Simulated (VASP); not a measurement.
# LiMgOF (an interface model) in VASP: relaxation of the atoms with PBE

Aim: the relaxation of the atoms of LiMgOF (an interface model) with PBE.

Everything below comes from runs of VASP 6.6.1. Logs are shortened: lines on timing, memory, paths and dates and some standing lists are left out, and cuts for length are marked.

## (1) The cell of the first run

The cell holds layers of an interface, 16 atoms: a = 2.942 Å, b = 2.942 Å, c = 16.628 Å, α = 90.00°, β = 90.00°, γ = 90.00°.

## (2) Relaxation of the atoms, PBE

File INCAR:

```
ALGO = Normal
EDIFF = 1E-7
EDIFFG = -0.02
ENCUT = 650
GGA = PE
GGA_COMPAT = False
IBRION = 2
ISIF = 2
ISMEAR = 0
KPAR = 4
LASPH = True
LCHARG = False
LREAL = False
LWAVE = False
NELM = 120
NELMIN = 4
NSW = 70
PREC = Accurate
SIGMA = 0.05
```

File KPOINTS:

```
k-points
0
Gamma
  8 8 2
```

File POSCAR:

```
LiMgOF
1.0
    2.9422714537      0.0000000000      0.0000000000
    0.0000000000      2.9422714537      0.0000000000
    0.0000000000      0.0000000000     16.6282973107
Li F Mg O
4 4 4 4
Direct
    0.0000000000      0.0000000000      0.0000000000
    0.5000000000      0.5000000000      0.1200774927
    0.0000000000      0.0000000000      0.2401549853
    0.5000000000      0.5000000000      0.3602324780
    0.5000000000      0.5000000000      0.0000000000
    0.0000000000      0.0000000000      0.1200774927
    0.5000000000      0.5000000000      0.2401549853
    0.0000000000      0.0000000000      0.3602324780
    0.0000000000      0.0000000000      0.4803099706
    0.5000000000      0.5000000000      0.6102324780
    0.0000000000      0.0000000000      0.7401549853
    0.5000000000      0.5000000000      0.8700774927
    0.5000000000      0.5000000000      0.4803099706
    0.0000000000      0.0000000000      0.6102324780
    0.5000000000      0.5000000000      0.7401549853
    0.0000000000      0.0000000000      0.8700774927
```

Potentials or basis: VASP PAW PBE potentials, release 64 (Li_sv, F, Mg, O).

Launch:

```bash
$ cat potpaw_PBE.64/Li_sv/POTCAR potpaw_PBE.64/F/POTCAR potpaw_PBE.64/Mg/POTCAR potpaw_PBE.64/O/POTCAR > POTCAR
$ mpirun -np 4 vasp_std > vasp.out
```

OUTCAR:

```text
EDIFF = 1E-7
   EDIFFG = -0.02
   ENCUT = 650
   GGA = PE
   IBRION = 2
   ISIF = 2
   ISMEAR = 0
   LASPH = True
   LREAL = False
   NELM = 120
   NELMIN = 4
   NSW = 70
   PREC = Accurate

 ion  position               nearest neighbor table
   1  0.000  0.000  0.000-   6 2.00   5 2.08   5 2.08   5 2.08   5 2.08  16 2.16  12 3.00  12 3.00
                            12 3.00  12 3.00
   2  0.500  0.500  0.120-   7 2.00   5 2.00   6 2.08   6 2.08   6 2.08   6 2.08
   3  0.000  0.000  0.240-   6 2.00   8 2.00   7 2.08   7 2.08   7 2.08   7 2.08
   4  0.500  0.500  0.360-  13 2.00   7 2.00   8 2.08   8 2.08   8 2.08   8 2.08   9 2.88   9 2.88
                             9 2.88   9 2.88
   5  0.500  0.500  0.000-   2 2.00   1 2.08   1 2.08   1 2.08   1 2.08  12 2.16
   6  0.000  0.000  0.120-   3 2.00   1 2.00   2 2.08   2 2.08   2 2.08   2 2.08
   7  0.500  0.500  0.240-   2 2.00   4 2.00   3 2.08   3 2.08   3 2.08   3 2.08
   8  0.000  0.000  0.360-   9 2.00   3 2.00   4 2.08   4 2.08   4 2.08   4 2.08
   9  0.000  0.000  0.480-   8 2.00  13 2.08  13 2.08  13 2.08  13 2.08  14 2.16   4 2.88   4 2.88
                             4 2.88   4 2.88  10 3.00  10 3.00  10 3.00  10 3.00
  10  0.500  0.500  0.610-  14 2.08  14 2.08  14 2.08  14 2.08  15 2.16  13 2.16  11 3.00  11 3.00
                            11 3.00  11 3.00   9 3.00   9 3.00   9 3.00   9 3.00
  11  0.000  0.000  0.740-  15 2.08  15 2.08  15 2.08  15 2.08  14 2.16  16 2.16  10 3.00  10 3.00
                            10 3.00  10 3.00  12 3.00  12 3.00  12 3.00  12 3.00
  12  0.500  0.500  0.870-  16 2.08  16 2.08  16 2.08  16 2.08   5 2.16  15 2.16   1 3.00   1 3.00
                             1 3.00   1 3.00  11 3.00  11 3.00  11 3.00  11 3.00
  13  0.500  0.500  0.480-   4 2.00   9 2.08   9 2.08   9 2.08   9 2.08  10 2.16
  14  0.000  0.000  0.610-  10 2.08  10 2.08  10 2.08  10 2.08  11 2.16   9 2.16
  15  0.500  0.500  0.740-  11 2.08  11 2.08  11 2.08  11 2.08  10 2.16  12 2.16
  16  0.000  0.000  0.870-  12 2.08  12 2.08  12 2.08  12 2.08   1 2.16  11 2.16

  LATTYP: Found a simple tetragonal cell.
 ALAT       =     2.9422714537
 C/A-ratio  =     5.6515170583

  Lattice vectors:

 A1 = (   2.9422714537,   0.0000000000,   0.0000000000)
 A2 = (   0.0000000000,   2.9422714537,   0.0000000000)
 A3 = (   0.0000000000,   0.0000000000,  16.6282973107)

Analysis of symmetry for initial positions (statically):
=====================================================================
 Subroutine PRICEL returns:
 Original cell was already a primitive cell.

 Routine SETGRP: Setting up the symmetry group for a
 simple tetragonal supercell.

 Subroutine GETGRP returns: Found  8 space group operations
 (whereof  8 operations were pure point group operations)
 out of a pool of 16 trial point group operations.

The static configuration has the point symmetry C_4v.

Analysis of symmetry for dynamics (positions and initial velocities):
=====================================================================
 Subroutine PRICEL returns:
 Original cell was already a primitive cell.

 Routine SETGRP: Setting up the symmetry group for a
 simple tetragonal supercell.

 Subroutine GETGRP returns: Found  8 space group operations
 (whereof  8 operations were pure point group operations)
 out of a pool of 16 trial point group operations.

The dynamic configuration has the point symmetry C_4v.

 Subroutine INISYM returns: Found  8 space group operations
 (whereof  8 operations are pure point group operations),
 and found     1 'primitive' translations

----------------------------------------------------------------------------------------

                                     Primitive cell

  volume of cell :     143.9505

  direct lattice vectors                    reciprocal lattice vectors
     2.942271454  0.000000000  0.000000000     0.339873467  0.000000000  0.000000000
     0.000000000  2.942271454  0.000000000     0.000000000  0.339873467  0.000000000
     0.000000000  0.000000000 16.628297311     0.000000000  0.000000000  0.060138448

  length of vectors
     2.942271454  2.942271454 16.628297311     0.339873467  0.339873467  0.060138448

  position of ions in fractional coordinates (direct lattice)
     0.000000000  0.000000000  0.000000000
     0.500000000  0.500000000  0.120077493
     0.000000000  0.000000000  0.240154985
     0.500000000  0.500000000  0.360232478
     0.500000000  0.500000000  0.000000000
     0.000000000  0.000000000  0.120077493
[... 8 lines left out ...]
     0.500000000  0.500000000  0.740154985
     0.000000000  0.000000000  0.870077493

  ion indices of the primitive-cell ions
   primitive index   ion index
                 1           1
                 2           2
                 3           3
                 4           4
                 5           5
[... 37 lines left out ...]

 Following reciprocal coordinates:
            Coordinates               Weight
  0.000000  0.000000  0.000000      1.000000
  0.125000  0.000000  0.000000      4.000000
  0.250000  0.000000  0.000000      4.000000
  0.375000  0.000000  0.000000      4.000000
  0.500000  0.000000  0.000000      2.000000
  0.125000  0.125000  0.000000      4.000000
[... 16 lines left out ...]
  0.375000  0.125000  0.500000      8.000000
  0.500000  0.125000  0.500000      4.000000
 [... further k-points ...]
   k-points           NKPTS =     30   k-points in BZ     NKDIM =     30   number of bands    NBANDS=     45
   number of dos      NEDOS =    301   number of ions     NIONS =     16
   total plane-waves  NPLWV =  80640
   dimension x,y,z NGX =    24 NGY =   24 NGZ =  140
   dimension x,y,z NGXF=    48 NGYF=   48 NGZF=  280
   ions per type =               4   4   4   4
   NGX,Y,Z   is equivalent  to a cutoff of  13.56, 13.56, 14.00 a.u.
   NGXF,Y,Z  is equivalent  to a cutoff of  27.12, 27.12, 27.99 a.u.
 SYSTEM =  unknown system
   PREC   = accura    normal or accurate (medium, high low for compatibility)
   ISTART =      0    job   : 0-new  1-cont  2-samecut
   ICHARG =      2    charge: 1-file 2-atom 10-const
   ISPIN  =      1    spin polarized calculation?
   LNONCOLLINEAR =      F non collinear calculations
   LSORBIT =      F    spin-orbit coupling
   LASPH  =      T    aspherical Exc in radial PAW
   ENCUT  =  650.0 eV  47.77 Ry    6.91 a.u.   6.12  6.12 34.57*2*pi/ulx,y,z
   NELM   =    120;   NELMIN=  4; NELMDL= -5     # of ELM steps
   EDIFF  = 0.1E-06   stopping-criterion for ELM
   LREAL  =      F    real-space projection
   EDIFFG = -.2E-01   stopping-criterion for IOM
   NSW    =     70    number of steps for IOM
   IBRION =      2    ionic relax: 0-MD 1-quasi-New 2-CG
   NFREE  =      1    steps in history (QN), initial steepest desc. (CG)
   ISIF   =      2    stress and relaxation
   ISYM   =      2    0-nonsym 1-usesym 2-fastsym
   POTIM  = 0.5000    time-step for ionic-motion
   TEBEG  =    0.0;   TEEND  =   0.0 temperature during run
   PSTRESS=    0.0 pullay stress
   NELECT =      72.0000    total number of electrons
   NUPDOWN=      -1.0000    fix difference up-down
   EMIN   =  10.00;   EMAX   =-10.00  energy-range for DOS
   EFERMI =   0.00;   METHOD = LEGACY
   ISMEAR =     0;   SIGMA  =   0.05  broadening in eV -4-tet -1-fermi 0-gaus
   EFERMI_NEDOS =   21; number of points for ismear=-14 and -15
   IALGO  =     38    algorithm
   IMIX   =      4    mixing-type and parameters
     AMIX     =   0.40;   BMIX     =  1.00
     AMIX_MAG =   1.60;   BMIX_MAG =  1.00
  volume/ion in A,a.u.               =       9.00        60.71
  Fermi-wavevector in a.u.,A,eV,Ry     =   1.299515  2.455727 22.976687  1.688739
  Thomas-Fermi vector in A             =   2.430774
   LORBIT       =      0    0 simple, 1 ext, 2 COOP (PROOUT), +10 PAW based schemes
   GGA     = PE    functional components
   LHFCALC =     F    Hartree Fock is set to
   AEXX    =    0.0000 exact exchange contribution
   IVDW    =     0    specifies the selected vdW correction
   LEPSILON=     F    determine dielectric tensor
   LRPA    =     F    only Hartree local field effects (RPA)
 conjugate gradient relaxation of ions
 non-spin polarized calculation
 Gauss-broadening in eV      SIGMA  =   0.05
  energy-cutoff  :      650.00
  volume of cell :      143.95
 maximum number of plane-waves:      5480
   NGX = 13   NGY = 13   NGZ = 69

--------------------------------------- Ionic step        1  -------------------------------------------

 number of electron      71.9999936 magnetization

 Free energy of the ion-electron system (eV)
  ---------------------------------------------------
  ext. energy  EPLUGINS =         0.00000000
  ---------------------------------------------------
  free energy    TOTEN  =       -85.92513269 eV

  energy without entropy =      -85.92513269  energy(sigma->0) =      -85.92513269

------------------------ aborting loop because EDIFF is reached ----------------------------------------

  FORCE on cell =-STRESS in cart. coord.  units (eV):
  Direction    XX          YY          ZZ          XY          YZ          ZX
  --------------------------------------------------------------------------------------
  -------------------------------------------------------------------------------------
  Total        1.2576322      1.2576322      0.1699800      0.0000000     -0.0000000      0.0000000
  in kB       13.9975157     13.9975157      1.8918871      0.0000000     -0.0000000      0.0000000
  external PRESSURE =       9.9623062 kB  Pullay stress =       0.0000000 kB
[... 131 lines left out ...]
  FREE ENERGIE OF THE ION-ELECTRON SYSTEM (eV)
  ---------------------------------------------------
  free  energy   TOTEN  =       -85.9650992146 eV

  energy  without entropy=      -85.9650992146  energy(sigma->0) =      -85.96509921

[... ionic steps 4 to 11 ...]

--------------------------------------- Ionic step       12  -------------------------------------------

 number of electron      71.9999943 magnetization

------------------------ aborting loop because EDIFF is reached ----------------------------------------
[... 95 lines left out ...]
--------------------------------------- Ionic step       14  -------------------------------------------

 number of electron      71.9999941 magnetization

 Free energy of the ion-electron system (eV)
  ---------------------------------------------------
  ext. energy  EPLUGINS =         0.00000000
  ---------------------------------------------------
  free energy    TOTEN  =       -85.98588776 eV

  energy without entropy =      -85.98588776  energy(sigma->0) =      -85.98588776

 E-fermi :   2.5385     XC(G=0): -10.4220

 val. band max:        2.2480541085   @ k =   0.0000   0.0000   0.0000
 cond. band min:       7.3789006197   @ k =   0.0000   0.0000   0.0000
 fundamental gap:      5.1308465112
 Fermi energy:         2.5384916933

 k-point     1 :       0.0000    0.0000    0.0000
  band No.  band energies     occupation
      1     -41.4779      2.00000
      2     -41.4423      2.00000
      3     -41.3320      2.00000
      4     -41.3141      2.00000
      5     -20.3650      2.00000
      6     -20.3288      2.00000
[... 1141 lines left out ...]
     44      11.9860      0.00000
     45      14.0552      0.00000

 [... further k-points ...]
[... 5 lines left out ...]
  --------------------------------------------------------------------------------------
  -------------------------------------------------------------------------------------
  Total        1.2779389      1.2779389     -0.2833651      0.0000000      0.0000000     -0.0000000
  in kB       14.2235304     14.2235304     -3.1538693      0.0000000      0.0000000     -0.0000000
  external PRESSURE =       8.4310639 kB  Pullay stress =       0.0000000 kB
[... 31 lines left out ...]
  FREE ENERGIE OF THE ION-ELECTRON SYSTEM (eV)
  ---------------------------------------------------
  free  energy   TOTEN  =       -85.9858877640 eV

  energy  without entropy=      -85.9858877640  energy(sigma->0) =      -85.98588776

 reached required accuracy - stopping structural energy minimisation
```

It took 10 min on 4 MPI ranks of Intel Xeon Platinum 8375C at 2.90GHz (Ice Lake), shared host; peak memory 0.43 GiB.

Results:

* Free energy: -85.9859 eV
* Energy gained by relaxing: 3.8 meV/atom
* Ionic steps: 14
* Pressure after relaxing: 0.8 GPa
* Largest force after relaxing: 0.017 eV/Å
* Band gap on the k mesh: 5.13 eV

Forces in eV/Å, atoms in the order of the input:
```
Li   0.000  0.000  0.005
Li   0.000  0.000  0.005
Li   0.000  0.000  0.001
Li   0.000  0.000  0.000
F    0.000  0.000  0.004
F    0.000  0.000 -0.017
F    0.000  0.000 -0.015
F    0.000  0.000  0.010
Mg   0.000  0.000  0.008
Mg   0.000  0.000  0.001
Mg   0.000  0.000 -0.004
Mg   0.000  0.000  0.003
O    0.000  0.000  0.005
O    0.000  0.000 -0.004
O    0.000  0.000 -0.016
O    0.000  0.000  0.013
```

Stress tensor (GPa, compression positive):
```
 1.42  0.00  0.00
 0.00  1.42  0.00
 0.00  0.00 -0.32
```

Step by step:
| step | energy change (eV) | largest force (eV/Å) | pressure (GPa) |
| --- | --- | --- | --- |
| 1 | 0.0000 | 0.8034 | 1.00 |
| 2 | -0.0399 | 0.2846 | 0.85 |
| 3 | -0.0400 | 0.2972 | 0.85 |
| 4 | -0.0471 | 0.1101 | 0.83 |
| 5 | -0.0486 | 0.1372 | 0.83 |
| 6 | -0.0521 | 0.0865 | 0.82 |
| 7 | -0.0544 | 0.1358 | 0.83 |
| 8 | -0.0572 | 0.0896 | 0.83 |
| 9 | -0.0579 | 0.1031 | 0.84 |
| 10 | -0.0594 | 0.0606 | 0.84 |
| 11 | -0.0595 | 0.0617 | 0.84 |
| 12 | -0.0603 | 0.0438 | 0.85 |
| 13 | -0.0603 | 0.0423 | 0.85 |
| 14 | -0.0608 | 0.0167 | 0.84 |

Final structure:
```cif
data_structure
_symmetry_space_group_name_H-M 'P 1'
_symmetry_Int_Tables_number 1
_cell_length_a 2.9423
_cell_length_b 2.9423
_cell_length_c 16.6283
_cell_angle_alpha 90.000
_cell_angle_beta 90.000
_cell_angle_gamma 90.000
_cell_volume 143.95
loop_
_atom_site_label
_atom_site_type_symbol
_atom_site_fract_x
_atom_site_fract_y
_atom_site_fract_z
_atom_site_occupancy
Li1 Li 0.00000 0.00000 0.99562 1
Li2 Li 0.50000 0.50000 0.11828 1
Li3 Li 0.00000 0.00000 0.23723 1
Li4 Li 0.50000 0.50000 0.35950 1
F1 F 0.50000 0.50000 0.99845 1
F2 F 0.00000 0.00000 0.11779 1
F3 F 0.50000 0.50000 0.23800 1
F4 F 0.00000 0.00000 0.35676 1
Mg1 Mg 0.00000 0.00000 0.48433 1
Mg2 Mg 0.50000 0.50000 0.61274 1
Mg3 Mg 0.00000 0.00000 0.74253 1
Mg4 Mg 0.50000 0.50000 0.87075 1
O1 O 0.50000 0.50000 0.48270 1
O2 O 0.00000 0.00000 0.61307 1
O3 O 0.50000 0.50000 0.74230 1
O4 O 0.00000 0.00000 0.87243 1
```

Levels at points of the mesh, in eV from the valence-band top:
```
           k point  band 34  band 35  band 36  band 37  band 38  band 39
(0.00, 0.00, 0.00)    -0.24     0.00     0.00     5.13     6.14     6.44
(0.50, 0.00, 0.00)    -0.53    -0.35    -0.35     7.72     7.73     8.36
(0.50, 0.50, 0.00)    -1.41    -0.96    -0.95     9.53     9.53    10.40
(0.00, 0.00, 0.50)    -0.24     0.00     0.00     5.18     5.86     7.03
(0.50, 0.00, 0.50)    -0.53    -0.35    -0.35     7.75     7.77     8.18
(0.50, 0.50, 0.50)    -1.41    -0.96    -0.95     9.53     9.53    10.40
```
